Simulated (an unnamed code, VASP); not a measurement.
**FeO in VASP and in the unnamed code**

```xyz
2
Lattice="0.0000 2.1554 2.1554 2.1554 0.0000 2.1554 2.1554 2.1554 0.0000" Properties=species:S:1:pos:R:3 pbc="T T T"
Fe    0.0000    0.0000    0.0000
O     2.1554    2.1554    2.1554
```

Alike in both runs: task single point; functional PBE; k mesh 11 × 11 × 11; occupations gaussian, width 0.011 eV; collinear spin.

|  | VASP | unnamed code |
| --- | --- | --- |
| version | VASP 6.6.1 | unnamed code |
| potentials or method | VASP PAW PBE potentials, release 64 (Fe, O), cutoff 520 eV | all-electron LAPW, scalar-relativistic |

VASP gave:

| Item | Value |
| --- | --- |
| gap on the k mesh at the Fermi level (eV) | none |
| pressure (GPa) | -0.2 |
| net moment per atom (μB) | 2.00 |
| size of the moment on the site where the two differ most (μB) | 0.30 |

Problem. Which values does the unnamed code return?

Solution. gap on the k mesh at the Fermi level (eV): none; pressure (GPa): -0.4; net moment per atom (μB): 2.00; size of the moment on the site where the two differ most (μB): 0.32.

Site moments also hang on the region over which each program counts them. A gap of «none» marks a metal or a gap that the smearing closes. The unnamed code ran all-electron here, and VASP with PAW potentials.

Time and hardware:

|  | VASP | unnamed code |
| --- | --- | --- |
| wall time | not given | 9.9 s |
| run on | 1 core | 2 threads |
| processor | Intel Xeon 8259CL | Arm Neoverse V2 |
| launch command | `mpirun -np 1 vasp_std > vasp.out` | `dft run input.yaml --threads 2 --pin off --max-ram 6144MiB --backend cpu --events-out ev --progress --plain --runs-dir out` |

Each time is that of a single run on a shared host, so it is rough. A time includes anything else that the run computed. The unnamed code was a development build.
